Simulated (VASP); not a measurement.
# CdF2 (Fm-3m) in VASP: settings compared

CdF2 is run at these levels: r2SCAN, r2SCAN-based global hybrid with 50 % exact exchange, HSE06; tasks: relaxation of cell and atoms, single point.

Everything below comes from runs of VASP 6.6.1. Logs are shortened: lines on timing, memory, paths and dates and some standing lists are left out, and cuts for length are marked.

## Step 1: The cell of the first run

It takes space group Fm-3m (No. 225, cubic). Conventional cell: a = 5.388 Å, b = 5.388 Å, c = 5.388 Å, α = 90.00°, β = 90.00°, γ = 90.00°. Cd (site symmetry m-3m) has 8 F at 2.33 Å within 3.1 Å. F (site symmetry -43m) has 4 Cd at 2.33 Å and 6 F at 2.69 Å within 3.1 Å.

## Step 2: Relaxation of cell and atoms, r2SCAN

Contents of POSCAR:

```
CdF2
1.0
    0.0000000000      2.6940000000      2.6940000000
    2.6940000000      0.0000000000      2.6940000000
    2.6940000000      2.6940000000      0.0000000000
Cd F
1 2
Direct
    0.0000000000      0.0000000000      0.0000000000
    0.7500000000      0.7500000000      0.7500000000
    0.2500000000      0.2500000000      0.2500000000
```

Contents of INCAR.step1:

```
SYSTEM = CdF2
PREC = Accurate ; ENCUT = 600
ISMEAR = -1 ; SIGMA = 0.05
LREAL = .FALSE. ; LASPH = .TRUE.
NELM = 100 ; GGA = PE
ALGO = Normal ; EDIFF = 1E-4
LWAVE = .TRUE. ; LCHARG = .FALSE.
```

Contents of INCAR.step2:

```
SYSTEM = CdF2
PREC = Accurate ; ENCUT = 600
EDIFF = 1E-6 ; ISMEAR = -1
SIGMA = 0.05 ; LREAL = .FALSE.
LASPH = .TRUE. ; NELM = 100
ALGO = Normal ; ISIF = 3
LWAVE = .FALSE. ; LCHARG = .FALSE.
METAGGA = R2SCAN ; LMIXTAU = .TRUE.
IBRION = 2 ; NSW = 60
EDIFFG = -0.01 ; ISTART = 1
```

Contents of KPOINTS:

```
Automatic mesh
0
G
  9 9 9
  0 0 0
```

Potentials or basis: VASP PAW PBE potentials, release 64 (Cd, F).

Run with:

```bash
cat potpaw_PBE.64/Cd/POTCAR potpaw_PBE.64/F/POTCAR > POTCAR
cp INCAR.step1 INCAR
mpirun -np 1 vasp_std > vasp.out
cp INCAR.step2 INCAR
mpirun -np 1 vasp_std > vasp.out
```

OUTCAR:

```text
SYSTEM = CdF2
   PREC = Accurate
   ENCUT = 600
   EDIFF = 1E-6
   ISMEAR = -1
   LREAL = .FALSE.
   LASPH = .TRUE.
   NELM = 100
   ISIF = 3
   METAGGA = R2SCAN
   IBRION = 2
   NSW = 60
   EDIFFG = -0.01
   ISTART = 1

 ion  position               nearest neighbor table
   1  0.000  0.000  0.000-   2 2.33   2 2.33   2 2.33   2 2.33   3 2.33   3 2.33   3 2.33   3 2.33

   2  0.750  0.750  0.750-   1 2.33   1 2.33   1 2.33   1 2.33
   3  0.250  0.250  0.250-   1 2.33   1 2.33   1 2.33   1 2.33

  LATTYP: Found a face centered cubic cell.
 ALAT       =     5.3880000000

  Lattice vectors:

 A1 = (   0.0000000000,   2.6940000000,   2.6940000000)
 A2 = (   2.6940000000,   0.0000000000,   2.6940000000)
 A3 = (   2.6940000000,   2.6940000000,   0.0000000000)

Analysis of symmetry for initial positions (statically):
=====================================================================
 Subroutine PRICEL returns:
 Original cell was already a primitive cell.

 Routine SETGRP: Setting up the symmetry group for a
 face centered cubic supercell.

 Subroutine GETGRP returns: Found 48 space group operations
 (whereof 48 operations were pure point group operations)
 out of a pool of 48 trial point group operations.

The static configuration has the point symmetry O_h .

Analysis of symmetry for dynamics (positions and initial velocities):
=====================================================================
 Subroutine PRICEL returns:
 Original cell was already a primitive cell.

 Routine SETGRP: Setting up the symmetry group for a
 face centered cubic supercell.

 Subroutine GETGRP returns: Found 48 space group operations
 (whereof 48 operations were pure point group operations)
 out of a pool of 48 trial point group operations.

The dynamic configuration has the point symmetry O_h .

 Subroutine INISYM returns: Found 48 space group operations
 (whereof 48 operations are pure point group operations),
 and found     1 'primitive' translations

----------------------------------------------------------------------------------------

                                     Primitive cell

  volume of cell :      39.1041

  direct lattice vectors                    reciprocal lattice vectors
     0.000000000  2.694000000  2.694000000    -0.185597624  0.185597624  0.185597624
     2.694000000  0.000000000  2.694000000     0.185597624 -0.185597624  0.185597624
[... 95 lines left out ...]
   POTIM  = 0.5000    time-step for ionic-motion
   TEBEG  =    0.0;   TEEND  =   0.0 temperature during run
   PSTRESS=    0.0 pullay stress
   NELECT =      26.0000    total number of electrons
   NUPDOWN=      -1.0000    fix difference up-down
   EMIN   =  10.00;   EMAX   =-10.00  energy-range for DOS
   EFERMI =   0.00;   METHOD = LEGACY
   ISMEAR =    -1;   SIGMA  =   0.05  broadening in eV -4-tet -1-fermi 0-gaus
   EFERMI_NEDOS =   21; number of points for ismear=-14 and -15
   IALGO  =     38    algorithm
   IMIX   =      4    mixing-type and parameters
     AMIX     =   0.40;   BMIX     =  1.00
     AMIX_MAG =   1.60;   BMIX_MAG =  1.00
  volume/ion in A,a.u.               =      13.03        87.96
  Fermi-wavevector in a.u.,A,eV,Ry     =   1.428867  2.700166 27.778468  2.041660
  Thomas-Fermi vector in A             =   2.548882
   LORBIT       =      0    0 simple, 1 ext, 2 COOP (PROOUT), +10 PAW based schemes
   METAGGA = R2SCAN    functional components
   LHFCALC =     F    Hartree Fock is set to
   AEXX    =    0.0000 exact exchange contribution
   IVDW    =     0    specifies the selected vdW correction
   LEPSILON=     F    determine dielectric tensor
   LRPA    =     F    only Hartree local field effects (RPA)
 conjugate gradient relaxation of ions
 non-spin polarized calculation
  energy-cutoff  :      600.00
  volume of cell :       39.10
 maximum number of plane-waves:      1324
   NGX = 15   NGY = 15   NGZ = 15

--------------------------------------- Ionic step        1  -------------------------------------------

 number of electron      25.9999977 magnetization

 Free energy of the ion-electron system (eV)
  ---------------------------------------------------
  ext. energy  EPLUGINS =         0.00000000
  ---------------------------------------------------
  free energy    TOTEN  =       -33.72439465 eV

  energy without entropy =      -33.72439465  energy(sigma->0) =      -33.72439465

------------------------ aborting loop because EDIFF is reached ----------------------------------------

  FORCE on cell =-STRESS in cart. coord.  units (eV):
  Direction    XX          YY          ZZ          XY          YZ          ZX
  --------------------------------------------------------------------------------------
  -------------------------------------------------------------------------------------
  Total        0.1983694      0.1983694      0.1983694      0.0000000      0.0000000      0.0000000
  in kB        8.1276012      8.1276012      8.1276012      0.0000000      0.0000000      0.0000000
  external PRESSURE =       8.1276012 kB  Pullay stress =       0.0000000 kB
[... 61 lines left out ...]
--------------------------------------- Ionic step        3  -------------------------------------------

 number of electron      25.9999977 magnetization

 Free energy of the ion-electron system (eV)
  ---------------------------------------------------
  ext. energy  EPLUGINS =         0.00000000
  ---------------------------------------------------
  free energy    TOTEN  =       -33.72507033 eV

  energy without entropy =      -33.72507033  energy(sigma->0) =      -33.72507033

 E-fermi :  -0.8089     XC(G=0): -11.0082

 val. band max:       -1.9518630338   @ k =  -0.3333   0.4444   0.2222
 cond. band min:       1.8048008413   @ k =   0.0000   0.0000   0.0000
 fundamental gap:      3.7566638751
 Fermi energy:        -0.8088530971

 k-point     1 :       0.0000    0.0000    0.0000
  band No.  band energies     occupation
      1     -23.8242      2.00000
      2     -22.7760      2.00000
      3      -7.5298      2.00000
      4      -7.5298      2.00000
      5      -7.5298      2.00000
      6      -6.3221      2.00000
[... 457 lines left out ...]
      4      -6.6331      2.00000
      5      -6.6331      2.00000
      6      -6.2173      2.00000
[... 9 lines left out ...]
     16      10.6685      0.00000
     17      13.2747      0.00000

 [... further k-points ...]

------------------------ aborting loop because EDIFF is reached ----------------------------------------

  FORCE on cell =-STRESS in cart. coord.  units (eV):
  Direction    XX          YY          ZZ          XY          YZ          ZX
  --------------------------------------------------------------------------------------
  -------------------------------------------------------------------------------------
  Total        0.0020795      0.0020795      0.0020795     -0.0000000     -0.0000000      0.0000000
  in kB        0.0846163      0.0846163      0.0846163     -0.0000000     -0.0000000      0.0000000
  external PRESSURE =       0.0846163 kB  Pullay stress =       0.0000000 kB
[... 18 lines left out ...]
  FREE ENERGIE OF THE ION-ELECTRON SYSTEM (eV)
  ---------------------------------------------------
  free  energy   TOTEN  =       -33.7250703252 eV

  energy  without entropy=      -33.7250703252  energy(sigma->0) =      -33.72507033

 reached required accuracy - stopping structural energy minimisation
```

Run time: 4.8 min. Hardware: 1 thread of Intel Xeon Platinum 8259CL at 2.50GHz (Skylake/Cascade Lake), shared host; peak memory 0.19 GiB.

What came out:

```
Free energy                           : -33.7251 eV
Relaxed volume                        : 13.13 Å³/atom
Relaxed cell                          : a = 3.819 Å, b = 3.819 Å, c = 3.819 Å, α = 60.00°, β = 60.00°, γ = 60.00°
Space group after relaxing (to 0.1 Å) : Fm-3m (No. 225)
Energy gained by relaxing             : 0.2 meV/atom
Ionic steps                           : 3
Pressure after relaxing               : 0.0 GPa
Band gap on the k mesh                : 3.76 eV (least direct gap 4.24 eV)
```

The path:
```tsv
step	energy change (eV)	largest force (eV/Å)	pressure (GPa)	volume (Å³)
1	0.0000	0.0000	0.81	39.10
2	-0.0006	0.0000	-0.29	39.48
3	-0.0007	0.0000	0.01	39.38
```

Final structure:
```cif
data_structure
_symmetry_space_group_name_H-M 'P 1'
_symmetry_Int_Tables_number 1
_cell_length_a 3.8187
_cell_length_b 3.8187
_cell_length_c 3.8187
_cell_angle_alpha 60.000
_cell_angle_beta 60.000
_cell_angle_gamma 60.000
_cell_volume 39.38
loop_
_atom_site_label
_atom_site_type_symbol
_atom_site_fract_x
_atom_site_fract_y
_atom_site_fract_z
_atom_site_occupancy
Cd1 Cd 0.00000 0.00000 0.00000 1
F1 F 0.75000 0.75000 0.75000 1
F2 F 0.25000 0.25000 0.25000 1
```

Levels at points of the mesh, in eV from the valence-band top:
```
           k point  band 9  band 10  band 11  band 12  band 13  band 14  band 15  band 16  band 17
(0.00, 0.00, 0.00)   -0.94    -0.94    -0.48    -0.48    -0.48     3.76    13.61    13.61    13.61
```

Caveat: the PAW data sets were made with another functional, which shifts forces and pressure a little; an odd mesh through Γ misses points on the zone boundary, where band edges can lie. Zero-point motion and thermal expansion aren't in these numbers.

(Continued in part 2 of 2.)
